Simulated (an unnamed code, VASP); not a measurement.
# One calculation of CoSi2, two programs

```xyz
3
Lattice="0.0000 2.4996 2.9996 2.4996 0.0000 2.9996 2.4996 2.4996 0.0000" Properties=species:S:1:pos:R:3 pbc="T T T"
Co    0.0000    0.0000    0.0000
Si    1.2498    1.2498    1.4998
Si    3.7494    3.7494    4.4993
```

Alike in both runs: task single point; functional PBEsol; k mesh 18 × 18 × 18; occupations gaussian, width 0.15 eV; no spin polarisation.

|  | VASP | unnamed code |
| --- | --- | --- |
| version | VASP 6.6.1 | unnamed code |
| potentials or method | VASP PAW PBE potentials, release 64 (Co, Si) | scalar-relativistic, plane waves, PAW |
| plane-wave cutoff (eV) | 520 | 420 |
| valence electrons in the cell | 17 | 25 |

|  | VASP | unnamed code | unnamed code less VASP |
| --- | --- | --- | --- |
| gap on the k mesh at the Fermi level (eV) | none | none | - |
| pressure (GPa) | 1.9 | 1.8 | -0.12 |
| traceless stress, the component that is largest in VASP (GPa) | -11.05 | -11.04 | +0.002 |

VASP's potentials were made for PBE, not for PBEsol. A gap of «none» marks a metal or a gap that the smearing closes. VASP's potentials hold 17 valence electrons a cell and the unnamed code's 25, so a difference there can come from the potentials and not from the codes.

How long it took:

- unnamed code: 8.1 s of wall time on 1 thread of an Intel Xeon 6975P-C (Granite Rapids), started by `dft run input.yaml --threads 1 --pin off --max-ram 2560MiB --backend cpu --events-out ev --progress --plain --runs-dir out`.

Each run was timed once on a host shared with other jobs, which can slow it. A run may also have computed things that aren't shown. The unnamed code was a development build. These times show the scale of the cost.
